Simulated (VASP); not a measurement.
# Ga2SbP (P-4m2) in VASP: single point with PBE+D3(BJ)

Aim: the single point of Ga2SbP with PBE+D3(BJ).

Everything below comes from runs of VASP 6.6.1. Logs are shortened: lines on timing, memory, paths and dates and some standing lists are left out, and cuts for length are marked.

## 1. The cell of the first run

Symmetry: P-4m2, No. 115, tetragonal system. The conventional cell has a = 4.093 Å, b = 4.093 Å, c = 5.803 Å, α = 90.00°, β = 90.00°, γ = 90.00°. P (site symmetry -4m2) has 4 Ga at 2.42 Å within 3.2 Å. Within 3.2 Å of Ga (site symmetry 2mm) lie 2 P at 2.42 Å and 2 Sb at 2.60 Å. Sb (site symmetry -4m2) has 4 Ga at 2.60 Å within 3.4 Å.

## 2. Single point, PBE+D3(BJ)

File INCAR:

```
PREC = Accurate ; ENCUT = 500
EDIFF = 1E-6 ; ISMEAR = -1
SIGMA = 0.02 ; LREAL = False
LASPH = True ; NELM = 120
ALGO = Normal ; ISIF = 2
LWAVE = False ; LCHARG = False
GGA = PE ; IVDW = 12
NBANDS = 26 ; GGA_COMPAT = False
```

File KPOINTS:

```
regular mesh
0
Gamma
  4 4 4
```

File POSCAR:

```
Ga2SbP
1.0
    4.0926218747      0.0000000000      0.0000000000
    0.0000000000      4.0926218747      0.0000000000
    0.0000000000      0.0000000000      5.8034925813
P Ga Sb
1 2 1
Direct
    0.0000000000      0.0000000000      0.0000000000
    0.0000000000      0.5000000000      0.7759653733
    0.5000000000      0.0000000000      0.2240346267
    0.5000000000      0.5000000000      0.5000000000
```

Potentials or basis: VASP PAW PBE potentials, release 64 (P, Ga_d, Sb).

On the command line:

```
$ cat potpaw_PBE.64/P/POTCAR potpaw_PBE.64/Ga_d/POTCAR potpaw_PBE.64/Sb/POTCAR > POTCAR
$ mpirun -np 1 vasp_std > vasp.out
```

OUTCAR:

```text
PREC = Accurate
   ENCUT = 500
   EDIFF = 1E-6
   ISMEAR = -1
   LREAL = False
   LASPH = True
   NELM = 120
   ISIF = 2
   GGA = PE
   IVDW = 12
 IVDW          = 12

 ion  position               nearest neighbor table
   1  0.000  0.000  0.000-   2 2.42   3 2.42   2 2.42   3 2.42
   2  0.000  0.500  0.776-   1 2.42   1 2.42   4 2.60   4 2.60
   3  0.500  0.000  0.224-   1 2.42   1 2.42   4 2.60   4 2.60
   4  0.500  0.500  0.500-   2 2.60   3 2.60   3 2.60   2 2.60

  LATTYP: Found a simple tetragonal cell.
 ALAT       =     4.0926218747
 C/A-ratio  =     1.4180378151

  Lattice vectors:

 A1 = (   4.0926218747,   0.0000000000,   0.0000000000)
 A2 = (   0.0000000000,   4.0926218747,   0.0000000000)
 A3 = (   0.0000000000,   0.0000000000,   5.8034925813)

Analysis of symmetry for initial positions (statically):
=====================================================================
 Subroutine PRICEL returns:
 Original cell was already a primitive cell.

 Routine SETGRP: Setting up the symmetry group for a
 simple tetragonal supercell.

 Subroutine GETGRP returns: Found  8 space group operations
 (whereof  8 operations were pure point group operations)
 out of a pool of 16 trial point group operations.

The static configuration has the point symmetry D_2d.

Analysis of symmetry for dynamics (positions and initial velocities):
=====================================================================
 Subroutine PRICEL returns:
 Original cell was already a primitive cell.

 Routine SETGRP: Setting up the symmetry group for a
 simple tetragonal supercell.

 Subroutine GETGRP returns: Found  8 space group operations
 (whereof  8 operations were pure point group operations)
 out of a pool of 16 trial point group operations.

The dynamic configuration has the point symmetry D_2d.

 Subroutine INISYM returns: Found  8 space group operations
 (whereof  8 operations are pure point group operations),
 and found     1 'primitive' translations

----------------------------------------------------------------------------------------

                                     Primitive cell

  volume of cell :      97.2059

  direct lattice vectors                    reciprocal lattice vectors
     4.092621875  0.000000000  0.000000000     0.244342143  0.000000000  0.000000000
     0.000000000  4.092621875  0.000000000     0.000000000  0.244342143  0.000000000
     0.000000000  0.000000000  5.803492581     0.000000000  0.000000000  0.172310033

  length of vectors
     4.092621875  4.092621875  5.803492581     0.244342143  0.244342143  0.172310033

  position of ions in fractional coordinates (direct lattice)
     0.000000000  0.000000000  0.000000000
     0.000000000  0.500000000  0.775965373
     0.500000000  0.000000000  0.224034627
     0.500000000  0.500000000  0.500000000

  ion indices of the primitive-cell ions
   primitive index   ion index
                 1           1
                 2           2
                 3           3
                 4           4

----------------------------------------------------------------------------------------

 KPOINTS: regular mesh

Automatic generation of k-mesh.
 Grid dimensions read from file:
 generate k-points for:    4    4    4

 Generating k-lattice:

  Cartesian coordinates                     Fractional coordinates (reciprocal lattice)
     0.061085536  0.000000000  0.000000000     0.250000000  0.000000000  0.000000000
     0.000000000  0.061085536  0.000000000     0.000000000  0.250000000  0.000000000
     0.000000000  0.000000000  0.043077508     0.000000000  0.000000000  0.250000000

  Length of vectors
     0.061085536  0.061085536  0.043077508

  Shift w.r.t. Gamma in fractional coordinates (k-lattice)
     0.000000000  0.000000000  0.000000000

 Subroutine IBZKPT returns following result:
 ===========================================

 Found     18 irreducible k-points:

 Following reciprocal coordinates:
            Coordinates               Weight
  0.000000  0.000000  0.000000      1.000000
  0.250000  0.000000  0.000000      4.000000
  0.500000  0.000000  0.000000      2.000000
  0.250000  0.250000  0.000000      4.000000
  0.500000  0.250000  0.000000      4.000000
  0.500000  0.500000  0.000000      1.000000
[... 10 lines left out ...]
  0.500000  0.250000  0.500000      4.000000
  0.500000  0.500000  0.500000      1.000000
   k-points           NKPTS =     18   k-points in BZ     NKDIM =     18   number of bands    NBANDS=     26
   number of dos      NEDOS =    301   number of ions     NIONS =      4
   total plane-waves  NPLWV =  37800
   dimension x,y,z NGX =    30 NGY =   30 NGZ =   42
   dimension x,y,z NGXF=    60 NGYF=   60 NGZF=   84
   ions per type =               1   2   1
   NGX,Y,Z   is equivalent  to a cutoff of  12.19, 12.19, 12.03 a.u.
   NGXF,Y,Z  is equivalent  to a cutoff of  24.37, 24.37, 24.06 a.u.
 SYSTEM =  unknown system
   PREC   = accura    normal or accurate (medium, high low for compatibility)
   ISTART =      0    job   : 0-new  1-cont  2-samecut
   ICHARG =      2    charge: 1-file 2-atom 10-const
   ISPIN  =      1    spin polarized calculation?
   LNONCOLLINEAR =      F non collinear calculations
   LSORBIT =      F    spin-orbit coupling
   LASPH  =      T    aspherical Exc in radial PAW
   ENCUT  =  500.0 eV  36.75 Ry    6.06 a.u.   7.46  7.46 10.58*2*pi/ulx,y,z
   NELM   =    120;   NELMIN=  2; NELMDL= -5     # of ELM steps
   EDIFF  = 0.1E-05   stopping-criterion for ELM
   LREAL  =      F    real-space projection
   EDIFFG = 0.1E-04   stopping-criterion for IOM
   NSW    =      0    number of steps for IOM
   IBRION =     -1    ionic relax: 0-MD 1-quasi-New 2-CG
   NFREE  =      0    steps in history (QN), initial steepest desc. (CG)
   ISIF   =      2    stress and relaxation
   ISYM   =      2    0-nonsym 1-usesym 2-fastsym
   POTIM  = 0.5000    time-step for ionic-motion
   TEBEG  =    0.0;   TEEND  =   0.0 temperature during run
   PSTRESS=    0.0 pullay stress
   NELECT =      36.0000    total number of electrons
   NUPDOWN=      -1.0000    fix difference up-down
   EMIN   =  10.00;   EMAX   =-10.00  energy-range for DOS
   EFERMI =   0.00;   METHOD = LEGACY
   ISMEAR =    -1;   SIGMA  =   0.02  broadening in eV -4-tet -1-fermi 0-gaus
   EFERMI_NEDOS =   21; number of points for ismear=-14 and -15
   IALGO  =     38    algorithm
   IMIX   =      4    mixing-type and parameters
     AMIX     =   0.40;   BMIX     =  1.00
     AMIX_MAG =   1.60;   BMIX_MAG =  1.00
  volume/ion in A,a.u.               =      24.30       163.99
  Fermi-wavevector in a.u.,A,eV,Ry     =   1.175650  2.221657 18.805337  1.382153
  Thomas-Fermi vector in A             =   2.312027
   LORBIT       =      0    0 simple, 1 ext, 2 COOP (PROOUT), +10 PAW based schemes
   GGA     = PE    functional components
   LHFCALC =     F    Hartree Fock is set to
   AEXX    =    0.0000 exact exchange contribution
   IVDW    =    12    specifies the selected vdW correction
   LEPSILON=     F    determine dielectric tensor
   LRPA    =     F    only Hartree local field effects (RPA)
 non-spin polarized calculation
  energy-cutoff  :      500.00
  volume of cell :       97.21
 maximum number of plane-waves:      2490
 NGX is ok and might be reduce to    30
   NGX = 15   NGY = 15   NGZ = 21

 number of electron      36.0000030 magnetization

 Free energy of the ion-electron system (eV)
  ---------------------------------------------------
  ext. energy  EPLUGINS =         0.00000000
  ---------------------------------------------------
  free energy    TOTEN  =       -16.05164852 eV

  energy without entropy =      -16.05138706  energy(sigma->0) =      -16.05151779

 E-fermi :   5.0983     XC(G=0):  -9.4336

 val. band max:        5.0240642674   @ k =   0.0000   0.0000   0.0000
 cond. band min:       5.1581251566   @ k =   0.0000   0.0000   0.0000
 fundamental gap:      0.1340608891
 Fermi energy:         5.0982577629

 k-point     1 :       0.0000    0.0000    0.0000
  band No.  band energies     occupation
      1     -10.1091      2.00000
      2     -10.0438      2.00000
      3     -10.0438      2.00000
      4     -10.0328      2.00000
      5     -10.0003      2.00000
      6     -10.0003      2.00000
[... 18 lines left out ...]
     25      11.6929      0.00000
     26      13.8871      0.00000

 k-point     2 :       0.2500    0.0000    0.0000
  band No.  band energies     occupation
      1     -10.1018      2.00000
      2     -10.0593      2.00000
      3     -10.0379      2.00000
      4     -10.0273      2.00000
      5     -10.0073      2.00000
      6     -10.0069      2.00000
[... 18 lines left out ...]
     25      11.8376      0.00000
     26      12.1885      0.00000

 k-point     3 :       0.5000    0.0000    0.0000
  band No.  band energies     occupation
      1     -10.0974      2.00000
      2     -10.0741      2.00000
      3     -10.0272      2.00000
      4     -10.0259      2.00000
      5     -10.0182      2.00000
      6     -10.0080      2.00000
[... 18 lines left out ...]
     25      10.8080      0.00000
     26      10.9576      0.00000

 k-point     4 :       0.2500    0.2500    0.0000
  band No.  band energies     occupation
      1     -10.1033      2.00000
      2     -10.0786      2.00000
      3     -10.0271      2.00000
      4     -10.0172      2.00000
      5     -10.0140      2.00000
      6      -9.9987      2.00000
[... 18 lines left out ...]
     25      10.8809      0.00000
     26      11.3428      0.00000
[... 322 lines left out ...]
      1     -10.0978      2.00000
      2     -10.0719      2.00000
      3     -10.0360      2.00000
      4     -10.0187      2.00000
      5     -10.0175      2.00000
      6     -10.0059      2.00000
[... 18 lines left out ...]
     25      10.7506      0.00000
     26      11.0474      0.00000

 k-point    17 :       0.5000    0.2500    0.5000
  band No.  band energies     occupation
      1     -10.1061      2.00000
      2     -10.0813      2.00000
      3     -10.0366      2.00000
      4     -10.0130      2.00000
      5     -10.0124      2.00000
      6     -10.0014      2.00000
[... 18 lines left out ...]
     25      11.8964      0.00000
     26      12.0746      0.00000

 k-point    18 :       0.5000    0.5000    0.5000
  band No.  band energies     occupation
      1     -10.1155      2.00000
      2     -10.0878      2.00000
      3     -10.0373      2.00000
      4     -10.0017      2.00000
      5     -10.0017      2.00000
      6      -9.9974      2.00000
[... 18 lines left out ...]
     25      10.3300      0.00000
     26      10.3300      0.00000

------------------------ aborting loop because EDIFF is reached ----------------------------------------

 Edisp (eV)   -1.30051

 E8    (eV) :    -0.5839

  FORCE on cell =-STRESS in cart. coord.  units (eV):
  Direction    XX          YY          ZZ          XY          YZ          ZX
  --------------------------------------------------------------------------------------
  -------------------------------------------------------------------------------------
  Total       0.12901     0.12901    -0.35864     0.00000     0.00000     0.00000
  in kB       2.12645     2.12645    -5.91117     0.00000     0.00000     0.00000
  external pressure =       -0.55 kB  Pullay stress =        0.00 kB

 VOLUME and BASIS-vectors are now :
 -----------------------------------------------------------------------------
  energy-cutoff  :      500.00
  volume of cell :       97.21
      direct lattice vectors                 reciprocal lattice vectors
     4.092621875  0.000000000  0.000000000     0.244342143  0.000000000  0.000000000
     0.000000000  4.092621875  0.000000000     0.000000000  0.244342143  0.000000000
     0.000000000  0.000000000  5.803492581     0.000000000  0.000000000  0.172310033

 POSITION                                       TOTAL-FORCE (eV/Angst)
 -----------------------------------------------------------------------------------
      0.00000      0.00000      0.00000        -0.000000     -0.000000      0.000000
      0.00000      2.04631      4.50331         0.000000     -0.000000      0.066357
      2.04631      0.00000      1.30018         0.000000     -0.000000     -0.066357
      2.04631      2.04631      2.90175         0.000000      0.000000      0.000000
 -----------------------------------------------------------------------------------
    total drift:                                0.000000      0.000000      0.000000

  FREE ENERGIE OF THE ION-ELECTRON SYSTEM (eV)
  ---------------------------------------------------
  free  energy   TOTEN  =       -17.3521582561 eV

  energy  without entropy=      -17.3518967970  energy(sigma->0) =      -17.35202753
```

It took 53 s on 1 thread of Intel Xeon 8481C, shared host; peak memory 0.22 GiB.

Results:

```yaml
Free_energy: -17.3522 eV
Pressure: -0.1 GPa
Largest_force: 0.066 eV/Å
Band_gap_on_the_k_mesh: 0.13 eV
Dispersion_energy_per_atom: -0.325 eV
```

Forces in eV/Å, atoms in the order of the input:
```
P    0.000  0.000  0.000
Ga   0.000  0.000  0.066
Ga   0.000  0.000 -0.066
Sb   0.000  0.000  0.000
```

Caveat: semilocal functionals underestimate gaps, and a narrow one can read as zero; spin-orbit coupling is left out, which moves the levels of the heavy elements. A k mesh can miss the band edges.
